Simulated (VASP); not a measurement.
# Si36C35 (a cell with a defect) in VASP: single point with PBE

Aim: the single point of Si36C35 (a cell with a defect) with PBE.

All numbers are computed with VASP 6.6.1; they aren't measurements. Logs are shortened: lines on timing, memory, paths and dates and some standing lists are left out, and cuts for length are marked.

### 1 The cell of the first run

The cell holds a defect, 71 atoms: a = 9.219 Å, b = 9.219 Å, c = 10.053 Å, α = 90.00°, β = 90.00°, γ = 120.00°.

### 2 Single point, PBE

The input, INCAR:

```
SYSTEM = Si36C35
ALGO = Normal
EDIFF = 1E-6
ENCUT = 520
GGA = PE
GGA_COMPAT = .FALSE.
ISIF = 2
ISMEAR = 0
LASPH = .TRUE.
LCHARG = .FALSE.
LREAL = Auto
LWAVE = .FALSE.
NBANDS = 183
NELECT = 282.0
NELM = 120
PREC = Accurate
SIGMA = 0.02
```

The input, KPOINTS:

```
k-points
0
G
  2 2 2
  0 0 0
```

The input, POSCAR:

```
Si36C35
1.0
    9.2190000014      0.0000000000      0.0000000000
   -4.6095000007      7.9838881987      0.0000000000
    0.0000000000      0.0000000000     10.0530000000
Si C
36 35
Direct
    0.2230567728      0.1102765606      0.9370464188
    0.1111111111      0.2222222222      0.4490871681
    0.0003011431      0.0006022862      0.6892322489
   -0.0059675142     -0.0119350285      0.1845334793
    0.2230567728      0.4461135455      0.9370464188
    0.1122207603      0.5572847638      0.4390142613
    0.0003011431      0.3330321902      0.6892322489
   -0.0059675142      0.3393008476      0.1845334793
    0.2226976128      0.7780154731      0.9370663203
    0.1122207603      0.8882693298      0.4390142613
    0.0007477690      0.6670405512      0.6882553811
   -0.0015808594      0.6658762369      0.1868268134
    0.5553178603      0.1106357205      0.9370663203
    0.4450640035      0.2211125731      0.4390142613
    0.3336794028     -0.0003460695      0.6881764913
    0.3341898552     -0.0008565219      0.1864929313
    0.5566420216      0.4449876775      0.9375333128
    0.4450640035      0.5572847638      0.4390142613
    0.3327310472      0.3330321902      0.6892322489
    0.3452683618      0.3393008476      0.1845334793
    0.5553178603      0.7780154731      0.9370663203
    0.4444444444      0.8888888889      0.4382531687
    0.3336794028      0.6673588056      0.6881764913
    0.3341898552      0.6683797105      0.1864929313
    0.8872197878      0.1102765606      0.9370464188
    0.7760485695      0.2211125731      0.4390142613
    0.6659745277     -0.0003460695      0.6881764913
    0.6649536229     -0.0008565219      0.1864929313
    0.8883456559      0.4449876775      0.9375333128
    0.7777777778      0.5555555556      0.4385700330
    0.6662927822      0.3325855643      0.6882553811
    0.6674570964      0.3349141928      0.1868268134
    0.8883456559      0.7766913118      0.9375333128
    0.7760485695      0.8882693298      0.4390142613
    0.6662927822      0.6670405512      0.6882553811
    0.6674570964      0.6658762369      0.1868268134
    0.2222439137      0.1110894196      0.7495346950
   -0.0002340717     -0.0004681435      0.4982564634
    0.0012062368      0.0024124736      0.0009294282
    0.2222439137      0.4444878274      0.7495346950
    0.1126306828      0.5554239296      0.2506701527
   -0.0002340717      0.3335674051      0.4982564634
    0.0012062368      0.3321270965      0.0009294282
    0.2223115234      0.7778224284      0.7496888828
    0.1126306828      0.8905400866      0.2506701527
   -0.0001541045      0.6665896144      0.5005207708
    0.0002781157      0.6668057245      0.0003681211
    0.5555109050      0.1110218099      0.7496888828
    0.4427932467      0.2207026505      0.2506701527
    0.3334467563     -0.0001134230      0.5005427369
    0.3334236159     -0.0000902826      0.0001767688
    0.5550302208      0.4441817771      0.7495180340
    0.4427932467      0.5554239296      0.2506701527
    0.3338014768      0.3335674051      0.4982564634
    0.3309208597      0.3321270965      0.0009294282
    0.5555109050      0.7778224284      0.7496888828
    0.4444444444      0.8888888889      0.2499658991
    0.3334467563      0.6668935126      0.5005427369
    0.3334236159      0.6668472318      0.0001767688
    0.8888455059      0.1110894196      0.7495346950
    0.7779094038      0.2207026505      0.2506701527
    0.6664398208     -0.0001134230      0.5005427369
    0.6664861015     -0.0000902826      0.0001767688
    0.8891515563      0.4441817771      0.7495180340
    0.7777777778      0.5555555556      0.2500987619
    0.6667437189      0.3334874378      0.5005207708
    0.6665276088      0.3330552177      0.0003681211
    0.8891515563      0.7783031126      0.7495180340
    0.7779094038      0.8905400866      0.2506701527
    0.6667437189      0.6665896144      0.5005207708
    0.6665276088      0.6668057245      0.0003681211
```

Potentials or basis: VASP PAW PBE potentials, release 64 (Si, C).

Run with:

```
$ cat potpaw_PBE.64/Si/POTCAR potpaw_PBE.64/C/POTCAR > POTCAR
$ mpirun -np 1 vasp_std > vasp.out
```

OUTCAR:

```text
SYSTEM = Si36C35
   EDIFF = 1E-6
   ENCUT = 520
   GGA = PE
   ISIF = 2
   ISMEAR = 0
   LASPH = .TRUE.
   LREAL = Auto
   NELECT = 282.0
   NELM = 120
   PREC = Accurate

 ion  position               nearest neighbor table
   1  0.223  0.110  0.937-  51 1.87  55 1.88  39 1.88  37 1.89  19 3.06   3 3.06   9 3.06  13 3.06
                            15 3.06  16 3.07  17 3.08  33 3.08  20 3.09   4 3.09   5 3.10  25 3.10
   2  0.111  0.222  0.449-  38 1.85  42 1.85  54 1.85   3 2.99   7 2.99  19 2.99  14 3.09   6 3.09
                            18 3.09  34 3.09  10 3.09  26 3.09
   3  0.000  0.001  0.689-  37 1.87  60 1.87  68 1.88  38 1.92   2 2.99   1 3.06  25 3.06   7 3.06
                            19 3.06  33 3.07  11 3.08  35 3.08  15 3.08  27 3.08  10 3.09  34 3.09
   4  0.994  0.988  0.185-  39 1.85  45 1.85  69 1.85  36 2.99  12 2.99  33 3.00  16 3.09  28 3.09
                             1 3.09  25 3.09  10 3.10  34 3.10
   5  0.223  0.446  0.937-  59 1.87  55 1.88  43 1.88  40 1.89   7 3.06  19 3.06  21 3.06   9 3.06
                            23 3.06  24 3.07  17 3.08  29 3.08  20 3.09   8 3.09   1 3.10  25 3.10
   6  0.112  0.557  0.439-  58 1.87  46 1.87  42 1.88  41 1.89  10 3.05  22 3.06  11 3.07  23 3.07
                            18 3.07  30 3.08   2 3.09   7 3.09  12 3.10   8 3.10  24 3.10  26 3.10
   7  0.000  0.333  0.689-  60 1.87  40 1.87  64 1.88  42 1.92   2 2.99  25 3.06   5 3.06   3 3.06
                            19 3.06  29 3.07  31 3.08  11 3.08  23 3.08  27 3.08   6 3.09  26 3.09
   8  0.994  0.339  0.185-  43 1.85  41 1.85  61 1.85  12 2.99  32 2.99  29 3.00  24 3.09  28 3.09
                            25 3.09   5 3.09   6 3.10  26 3.10
   9  0.223  0.778  0.937-  51 1.88  59 1.88  44 1.88  47 1.89   1 3.06   5 3.06  15 3.06  23 3.06
[... 88 lines left out ...]
  70  0.667  0.667  0.501-  34 1.87  18 1.87  30 1.88  35 1.89
  71  0.667  0.667  0.000-  36 1.87  17 1.88  33 1.88  21 1.89

  LATTYP: Found a hexagonal cell.
 ALAT       =     9.2190000014
 C/A-ratio  =     1.0904653431

  Lattice vectors:

 A1 = (   9.2190000014,   0.0000000000,   0.0000000000)
 A2 = (  -4.6095000007,   7.9838881987,   0.0000000000)
 A3 = (   0.0000000000,   0.0000000000,  10.0530000000)

Analysis of symmetry for initial positions (statically):
=====================================================================
 Subroutine PRICEL returns:
 Original cell was already a primitive cell.

 Routine SETGRP: Setting up the symmetry group for a
 hexagonal supercell.

 Subroutine GETGRP returns: Found  6 space group operations
 (whereof  2 operations were pure point group operations)
 out of a pool of 24 trial point group operations.

The static configuration has the point symmetry C_1h.
 The point group associated with its full space group is C_3v.

Analysis of symmetry for dynamics (positions and initial velocities):
=====================================================================
 Subroutine PRICEL returns:
 Original cell was already a primitive cell.

 Routine SETGRP: Setting up the symmetry group for a
 hexagonal supercell.

 Subroutine GETGRP returns: Found  6 space group operations
 (whereof  2 operations were pure point group operations)
 out of a pool of 24 trial point group operations.

The dynamic configuration has the point symmetry C_1h.
 The point group associated with its full space group is C_3v.

 Subroutine INISYM returns: Found  6 space group operations
 (whereof  2 operations are pure point group operations),
 and found     1 'primitive' translations

----------------------------------------------------------------------------------------

                                     Primitive cell

  volume of cell :     739.9356

  direct lattice vectors                    reciprocal lattice vectors
     9.219000001  0.000000000  0.000000000     0.108471635  0.062626127  0.000000000
    -4.609500001  7.983888199  0.000000000     0.000000000  0.125252255  0.000000000
     0.000000000  0.000000000 10.053000000     0.000000000  0.000000000  0.099472794

  length of vectors
     9.219000001  9.219000001 10.053000000     0.125252255  0.125252255  0.099472794

  position of ions in fractional coordinates (direct lattice)
[... 169 lines left out ...]

 Found      4 irreducible k-points:

 Following reciprocal coordinates:
            Coordinates               Weight
  0.000000  0.000000  0.000000      1.000000
  0.500000 -0.000000  0.000000      3.000000
  0.000000  0.000000  0.500000      1.000000
  0.500000 -0.000000  0.500000      3.000000
   k-points           NKPTS =      4   k-points in BZ     NKDIM =      4   number of bands    NBANDS=    183
   number of dos      NEDOS =    301   number of ions     NIONS =     71
   total plane-waves  NPLWV = 392000
   dimension x,y,z NGX =    70 NGY =   70 NGZ =   80
   dimension x,y,z NGXF=   140 NGYF=  140 NGZF=  160
   ions per type =              36  35
   NGX,Y,Z   is equivalent  to a cutoff of  12.62, 12.62, 13.23 a.u.
   NGXF,Y,Z  is equivalent  to a cutoff of  25.25, 25.25, 26.46 a.u.
 SYSTEM =  Si36C35
   PREC   = accura    normal or accurate (medium, high low for compatibility)
   ISTART =      0    job   : 0-new  1-cont  2-samecut
   ICHARG =      2    charge: 1-file 2-atom 10-const
   ISPIN  =      1    spin polarized calculation?
   LNONCOLLINEAR =      F non collinear calculations
   LSORBIT =      F    spin-orbit coupling
   LASPH  =      T    aspherical Exc in radial PAW
   ENCUT  =  520.0 eV  38.22 Ry    6.18 a.u.  17.14 17.14 18.69*2*pi/ulx,y,z
   NELM   =    120;   NELMIN=  2; NELMDL= -5     # of ELM steps
   EDIFF  = 0.1E-05   stopping-criterion for ELM
   LREAL  =      T    real-space projection
   EDIFFG = 0.1E-04   stopping-criterion for IOM
   NSW    =      0    number of steps for IOM
   IBRION =     -1    ionic relax: 0-MD 1-quasi-New 2-CG
   NFREE  =      0    steps in history (QN), initial steepest desc. (CG)
   ISIF   =      2    stress and relaxation
   ISYM   =      2    0-nonsym 1-usesym 2-fastsym
   POTIM  = 0.5000    time-step for ionic-motion
   TEBEG  =    0.0;   TEEND  =   0.0 temperature during run
   PSTRESS=    0.0 pullay stress
   NELECT =     282.0000    total number of electrons
   NUPDOWN=      -1.0000    fix difference up-down
   EMIN   =  10.00;   EMAX   =-10.00  energy-range for DOS
   EFERMI =   0.00;   METHOD = LEGACY
   ISMEAR =     0;   SIGMA  =   0.02  broadening in eV -4-tet -1-fermi 0-gaus
   EFERMI_NEDOS =   21; number of points for ismear=-14 and -15
   IALGO  =     38    algorithm
   IMIX   =      4    mixing-type and parameters
     AMIX     =   0.40;   BMIX     =  1.00
     AMIX_MAG =   1.60;   BMIX_MAG =  1.00
  volume/ion in A,a.u.               =      10.42        70.33
  Fermi-wavevector in a.u.,A,eV,Ry     =   1.186934  2.242980 19.168054  1.408812
  Thomas-Fermi vector in A             =   2.323096
   LORBIT       =      0    0 simple, 1 ext, 2 COOP (PROOUT), +10 PAW based schemes
   GGA     = PE    functional components
   LHFCALC =     F    Hartree Fock is set to
   AEXX    =    0.0000 exact exchange contribution
   IVDW    =     0    specifies the selected vdW correction
   LEPSILON=     F    determine dielectric tensor
   LRPA    =     F    only Hartree local field effects (RPA)
 non-spin polarized calculation
 Gauss-broadening in eV      SIGMA  =   0.02
  energy-cutoff  :      520.00
  volume of cell :      739.94
 maximum number of plane-waves:     19957
 NGX is ok and might be reduce to    70
   NGX = 35   NGY = 35   NGZ = 37

 number of electron     282.0000013 magnetization

 Free energy of the ion-electron system (eV)
  ---------------------------------------------------
  ext. energy  EPLUGINS =         0.00000000
  ---------------------------------------------------
  free energy    TOTEN  =      -547.44754616 eV

  energy without entropy =     -547.44754616  energy(sigma->0) =     -547.44754616

 E-fermi :   8.2133     XC(G=0): -11.3014

 val. band max:        8.0844002240   @ k =   0.0000   0.0000   0.0000
 cond. band min:       9.5853987029   @ k =   0.5000  -0.0000   0.0000
 fundamental gap:      1.5009984789
 Fermi energy:         8.2132642201

 k-point     1 :       0.0000    0.0000    0.0000
  band No.  band energies     occupation
      1      -7.3118      2.00000
      2      -6.1709      2.00000
      3      -6.0873      2.00000
      4      -5.5579      2.00000
      5      -5.5579      2.00000
      6      -5.4646      2.00000
[... 613 lines left out ...]
    152      12.0428      0.00000
    153      12.2107      0.00000
 [bands above 153 left out]

------------------------ aborting loop because EDIFF is reached ----------------------------------------

  FORCE on cell =-STRESS in cart. coord.  units (eV):
  Direction    XX          YY          ZZ          XY          YZ          ZX
  --------------------------------------------------------------------------------------
  -------------------------------------------------------------------------------------
  Total       -2.0781490     -2.0781490     -2.8841851      0.0000000      0.0000000      0.0000000
  in kB       -4.4998012     -4.4998012     -6.2451053      0.0000000      0.0000000      0.0000000
  external PRESSURE =      -5.0815692 kB  Pullay stress =       0.0000000 kB

 VOLUME and BASIS-vectors are now :
 -----------------------------------------------------------------------------
  energy-cutoff  :      520.00
  volume of cell :      739.94
      direct lattice vectors                 reciprocal lattice vectors
     9.219000001  0.000000000  0.000000000     0.108471635  0.062626127  0.000000000
    -4.609500001  7.983888199  0.000000000     0.000000000  0.125252255  0.000000000
     0.000000000  0.000000000 10.053000000     0.000000000  0.000000000  0.099472794

 POSITION                                       TOTAL-FORCE (eV/Angst)
 -----------------------------------------------------------------------------------
      1.54804      0.88044      9.42013        -0.001757      0.001015      0.004765
      0.00000      1.77420      4.51467         0.000000      0.000000      0.020516
      0.00000      0.00481      6.92885         0.000000      0.000103      0.001730
      4.60950      7.88860      1.85512         0.000000     -0.012448     -0.008442
      0.00000      3.56172      9.42013         0.000000     -0.002029      0.004765
     -1.53424      4.44930      4.41341        -0.001342     -0.001083     -0.004558
[... 63 lines left out ...]
      3.07407      5.32198      5.03174         0.002127     -0.001228      0.001271
      3.07108      5.32370      0.00370        -0.002453      0.001416     -0.002016
 -----------------------------------------------------------------------------------
    total drift:                                0.000000     -0.000014     -0.012008

  FREE ENERGIE OF THE ION-ELECTRON SYSTEM (eV)
  ---------------------------------------------------
  free  energy   TOTEN  =      -547.4475461557 eV

  energy  without entropy=     -547.4475461557  energy(sigma->0) =     -547.44754616
```

Run time: 35 min. Hardware: 1 thread of Intel Xeon 8259CL, shared host; peak memory 0.9 GiB.

What came out:

```yaml
Free_energy: -547.4475 eV
Largest_force: 0.021 eV/Å
```

Forces in eV/Å, atoms in the order of the input:
```
Si  -0.002  0.001  0.005
Si   0.000  0.000  0.021
Si   0.000  0.000  0.002
Si   0.000 -0.012 -0.008
Si   0.000 -0.002  0.005
Si  -0.001 -0.001 -0.005
Si   0.000  0.000  0.002
Si  -0.011  0.006 -0.008
Si  -0.001 -0.001  0.000
Si  -0.002 -0.001 -0.005
Si   0.005  0.003  0.004
Si   0.005  0.003 -0.009
Si   0.000  0.001  0.000
Si   0.000  0.002 -0.005
Si   0.002 -0.001  0.003
Si  -0.011  0.007 -0.004
Si  -0.001 -0.001  0.006
Si   0.001 -0.001 -0.005
Si   0.000  0.000  0.002
Si   0.011  0.006 -0.008
Si   0.001 -0.001  0.000
Si   0.000  0.000  0.010
Si   0.000  0.003  0.003
Si   0.000 -0.013 -0.004
Si   0.002  0.001  0.005
Si   0.000  0.002 -0.005
Si  -0.002 -0.001  0.003
Si   0.011  0.007 -0.004
Si   0.001 -0.001  0.006
Si   0.000  0.000  0.002
Si   0.000 -0.005  0.004
Si   0.000 -0.006 -0.009
Si   0.000  0.001  0.006
Si   0.002 -0.001 -0.005
Si  -0.005  0.003  0.004
Si  -0.005  0.003 -0.009
C    0.002 -0.001 -0.003
C    0.000 -0.006 -0.003
C    0.000  0.005 -0.011
C    0.000  0.002 -0.003
C    0.007  0.012  0.008
C   -0.005  0.003 -0.003
C    0.004 -0.003 -0.011
C   -0.005 -0.003  0.000
C    0.014  0.000  0.008
C   -0.002 -0.001  0.001
C    0.002  0.001 -0.002
C    0.000  0.006  0.000
C    0.007 -0.012  0.008
C    0.000  0.000  0.001
C   -0.003  0.002  0.002
C    0.003  0.002 -0.004
C   -0.007  0.012  0.008
C    0.005  0.003 -0.003
C   -0.004 -0.003 -0.011
C    0.005 -0.003  0.000
C    0.000  0.000  0.002
C    0.000  0.000  0.001
C    0.000 -0.003  0.002
C   -0.002 -0.001 -0.003
C   -0.007 -0.012  0.008
C    0.000  0.000  0.001
C    0.003  0.002  0.002
C   -0.003  0.002 -0.004
C    0.000  0.000  0.008
C    0.000  0.002  0.001
C    0.000 -0.003 -0.002
C    0.000 -0.003 -0.004
C   -0.014  0.000  0.008
C    0.002 -0.001  0.001
C   -0.002  0.001 -0.002
```

Levels at points of the mesh, in eV from the Fermi level:
```csv
k point,band 137,band 138,band 139,band 140,band 141,band 142,band 143,band 144,band 145,band 146
"(0.00, 0.00, 0.00)",-0.68,-0.68,-0.30,-0.13,-0.13,1.59,2.42,2.42,3.05,3.05
"(0.50, 0.00, 0.00)",-0.80,-0.65,-0.50,-0.41,-0.29,1.37,1.71,2.15,2.40,2.45
"(0.00, 0.00, 0.50)",-0.95,-0.51,-0.51,-0.20,-0.20,1.78,2.37,2.37,3.19,3.19
"(0.50, 0.00, 0.50)",-1.01,-0.71,-0.68,-0.58,-0.53,1.41,1.73,2.17,2.70,2.79
```

Caveat: the cell carries a net charge on a neutralising background, which shifts energy and pressure; the cell is charged against a uniform background, so pressure and absolute levels hang on convention.
